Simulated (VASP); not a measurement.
Crystal: Fe.

```
CELL_PARAMETERS angstrom
2.55376 0.00000 0.00000
-1.27688 2.21162 0.00000
0.00000 0.00000 4.17029
ATOMIC_POSITIONS crystal
Fe 0.33333 0.66667 0.25000
Fe 0.66667 0.33333 0.75000
```

```yaml
Program: VASP 6.6.1
Task: relaxation of cell and atoms
Functional: RPBE
Potentials_or_basis: VASP PAW PBE potentials, release 64 (Fe)
Cutoff: 600 eV
k_mesh: 14 × 14 × 8
Occupations: fermi-dirac, width 0.1 eV
Spin: no spin polarisation
```

At the start: pressure -24.4 GPa; volume 11.78 Å³/atom.

Task: How do energy, volume and symmetry change on relaxing?

Result: Over 9 steps the energy falls by 126.6 meV/atom and the volume is 10.41 Å³/atom (-11.6 %); space group P6_3/mmc (No. 194, to 0.05 Å).

The path:
| step | energy change (eV) | largest force (eV/Å) | pressure (GPa) | volume (Å³) |
| --- | --- | --- | --- | --- |
| 1 | 0.0000 | 0.0000 | -24.43 | 23.55 |
| 2 | 0.1868 | 0.0000 | 56.27 | 17.94 |
| 3 | -0.2485 | 0.0000 | -0.56 | 20.86 |
| 4 | -0.2488 | 0.0000 | 0.38 | 20.79 |
| 5 | -0.2488 | 0.0000 | 1.05 | 20.74 |
| 6 | -0.2528 | 0.0000 | 0.53 | 20.77 |
| 7 | -0.2530 | 0.0000 | 0.67 | 20.77 |
| 8 | -0.2529 | 0.0000 | -0.81 | 20.88 |
| 9 | -0.2531 | 0.0000 | 0.07 | 20.82 |

Final structure:
```
Fe
1.0
     2.47731    0.00000    0.00000
    -1.23865    2.14541    0.00000
     0.00000    0.00000    3.91645
Fe
2
Direct
  0.33333 0.66667 0.25000
  0.66667 0.33333 0.75000
```

Caveat: the PAW data sets were made with another functional, which shifts forces and pressure a little; the run has no spin polarisation.

The RPBE cell relaxation behind this (2 atoms in its input) took 94 s (wall time) on one MPI rank of Intel Xeon Platinum 8488C (Sapphire Rapids). Launch command: `mpirun -np 1 vasp_std > vasp.out`. The host was shared with other jobs.
